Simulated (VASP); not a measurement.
# Bi in VASP: notebook, part 2 of 2

VASP 6.6.1.

### Step 5. Single point, LDA

Input file INCAR:

```
PREC = Accurate ; ENCUT = 520
EDIFF = 1E-6 ; ISMEAR = 0
SIGMA = 0.02 ; LREAL = F
LASPH = T ; NELM = 60
ALGO = Normal ; ISIF = 2
LWAVE = F ; LCHARG = T
LDIPOL = T ; IDIPOL = 3
DIPOL = 0.5 0.5 0.500 ; LELF = T
LVHAR = T ; LVACPOTAV = T
NBANDS = 22
```

Input file KPOINTS:

```
regular mesh
0
Gamma
  9 9 1
```

Input file POSCAR:

```
Bi
1.0
    4.0810000000      0.0000000000      0.0000000000
   -2.0405000000      3.5342496729      0.0000000000
    0.0000000000      0.0000000000     28.0000000000
Bi
2
Direct
    0.3333333333      0.6666666667      0.5196964286
    0.6666666667      0.3333333333      0.4803035714
```

Potentials or basis: VASP PAW LDA potentials, release 64 (Bi_d).

Run with:

```sh
$ cat potpaw_LDA.64/Bi_d/POTCAR > POTCAR
$ mpirun -np 1 vasp_std > vasp.out
```

OUTCAR:

```text
PREC = Accurate
   ENCUT = 520
   EDIFF = 1E-6
   ISMEAR = 0
   LREAL = F
   LASPH = T
   NELM = 60
   ISIF = 2

 ion  position               nearest neighbor table
   1  0.333  0.667  0.520-   2 2.60   2 2.60   2 2.60
   2  0.667  0.333  0.480-   1 2.60   1 2.60   1 2.60

  LATTYP: Found a hexagonal cell.
 ALAT       =     4.0810000000
 C/A-ratio  =     6.8610634648

  Lattice vectors:

[... 477 lines left out ...]

  FORCE on cell =-STRESS in cart. coord.  units (eV):
  Direction    XX          YY          ZZ          XY          YZ          ZX
  --------------------------------------------------------------------------------------
  -------------------------------------------------------------------------------------
  Total       12.1967619     12.1967619      7.7749794      0.0000000      0.0000000      0.0000000
  in kB       48.3875102     48.3875102     30.8452272      0.0000000      0.0000000      0.0000000
  external PRESSURE =      42.5400826 kB  Pullay stress =       0.0000000 kB

 VOLUME and BASIS-vectors are now :
 -----------------------------------------------------------------------------
  energy-cutoff  :      520.00
  volume of cell :      403.85
      direct lattice vectors                 reciprocal lattice vectors
     4.081000000  0.000000000  0.000000000     0.245037981  0.141472744  0.000000000
    -2.040500000  3.534249673  0.000000000     0.000000000  0.282945488  0.000000000
     0.000000000  0.000000000 28.000000000     0.000000000  0.000000000  0.035714286

 POSITION                                       TOTAL-FORCE (eV/Angst)
 -----------------------------------------------------------------------------------
     -0.00000      2.35617     14.55150         0.000000     -0.000000      7.079954
      2.04050      1.17808     13.44850        -0.000000      0.000000     -7.079954
 -----------------------------------------------------------------------------------
    total drift:                                0.000000      0.000000     -0.000000

  FREE ENERGIE OF THE ION-ELECTRON SYSTEM (eV)
  ---------------------------------------------------
  free  energy   TOTEN  =        -6.1601094618 eV

  energy  without entropy=       -6.1595680971  energy(sigma->0) =       -6.15983878

 vacuum level on the upper side and lower side of the slab         1.925         1.925
```

OSZICAR:

```text
N       E                     dE             d eps       ncg     rms          rms(c)
DAV:   1     0.226081115468E+03    0.22608E+03   -0.13873E+04   712   0.102E+03
DAV:   2     0.122712844325E+02   -0.21381E+03   -0.20954E+03   582   0.281E+02
DAV:   3    -0.565789192889E+01   -0.17929E+02   -0.17825E+02   664   0.105E+02
DAV:   4    -0.628642283348E+01   -0.62853E+00   -0.62803E+00   628   0.206E+01
DAV:   5    -0.632312113693E+01   -0.36698E-01   -0.36698E-01   802   0.435E+00    0.237E+00
DAV:   6    -0.620767772198E+01    0.11544E+00   -0.72131E-02   694   0.150E+00    0.132E+00
DAV:   7    -0.615949494063E+01    0.48183E-01   -0.98526E-02   738   0.193E+00    0.169E-01
DAV:   8    -0.615990636012E+01   -0.41142E-03   -0.91117E-03   656   0.636E-01    0.644E-02
DAV:   9    -0.615995102703E+01   -0.44667E-04   -0.10051E-03   726   0.197E-01    0.343E-02
DAV:  10    -0.615998534138E+01   -0.34314E-04   -0.60340E-05   682   0.731E-02    0.935E-03
DAV:  11    -0.616000980020E+01   -0.24459E-04   -0.13685E-05   548   0.230E-02    0.460E-03
DAV:  12    -0.616004893355E+01   -0.39133E-04   -0.81795E-06   498   0.179E-02    0.307E-03
DAV:  13    -0.616007477289E+01   -0.25839E-04   -0.47974E-06   498   0.111E-02    0.187E-03
DAV:  14    -0.616009306826E+01   -0.18295E-04   -0.23225E-06   498   0.690E-03    0.931E-04
DAV:  15    -0.616010105067E+01   -0.79824E-05   -0.73496E-07   476   0.314E-03    0.727E-04
DAV:  16    -0.616010604286E+01   -0.49922E-05   -0.29324E-07   444   0.253E-03    0.286E-04
DAV:  17    -0.616010856391E+01   -0.25211E-05   -0.11361E-07   434   0.249E-03    0.286E-04
DAV:  18    -0.616010946181E+01   -0.89789E-06   -0.26565E-08   396   0.893E-04
   1 F= -.61601095E+01 E0= -.61598388E+01  d E =-.541365E-03
```

stdout:

```text
POSCAR found type information on POSCAR Bi
 POSCAR found :  1 types and       2 ions
 scaLAPACK will be used
 LDA part: xc-table for (Slater(with rela. corr.)+CA(PZ))
 , standard interpolation
 POSCAR, INCAR and KPOINTS ok, starting setup
 FFT: planning ... GRIDC
 FFT: planning ... GRID_SOFT
 FFT: planning ... GRID
 WAVECAR not read
 entering main loop
 -----------------------------------------------------------------------------
|                                                                             |
|           W    W    AA    RRRRR   N    N  II  N    N   GGGG   !!!           |
|           W    W   A  A   R    R  NN   N  II  NN   N  G    G  !!!           |
|           W    W  A    A  R    R  N N  N  II  N N  N  G       !!!           |
|           W WW W  AAAAAA  RRRRR   N  N N  II  N  N N  G  GGG   !            |
|           WW  WW  A    A  R   R   N   NN  II  N   NN  G    G                |
|           W    W  A    A  R    R  N    N  II  N    N   GGGG   !!!           |
|                                                                             |
|     Did not find any points to average over, which means that no vacuum     |
|     field-free region was found. Please increase the size of  your cell     |
|     in the dimension of the dipole correction to obtain accurate            |
|     workfunction values.                                                    |
|                                                                             |
 -----------------------------------------------------------------------------
```

Run time: 91 s. Hardware: 1 thread of Intel Xeon Platinum 8488C (Sapphire Rapids), shared host; peak memory 0.36 GiB.

Results:

- Free energy: -6.1601 eV
- Largest force: 7.080 eV/Å
- Band gap on the k mesh: zero (bands 15 and 16 overlap by 0.03 eV)

Forces in eV/Å, atoms in the order of the input:
```
Bi   0.000  0.000  7.080
Bi   0.000  0.000 -7.080
```

Levels at points of the mesh, in eV from the Fermi level:
```csv
k point,band 13,band 14,band 15,band 16,band 17,band 18
"(0.00, 0.00, 0.00)",-1.65,-1.65,-1.05,-0.05,2.32,2.32
```

Caveat: spin-orbit coupling is left out, which moves the levels of the heavy elements.

### Step 6. The runs side by side

```tsv
cell	gap on the mesh (eV)	largest force (eV/Å)
as given, atomic positions A	0.75	3.21
as given, atomic positions B	none	2.06
as given, atomic positions C	none	4.81
as given, atomic positions D	none	7.08
```

Alike in all rows: task single point; level LDA; potentials or basis VASP PAW LDA potentials, release 64 (Bi_d); no spin polarisation; k mesh 9 × 9 × 1; cutoff (eV) 520; smearing gaussian 0.02 eV.

Caveats: spin-orbit coupling is left out, which moves the levels of the heavy elements.

Total energies depend on the potentials used, so only differences within one code and one set of settings carry meaning.
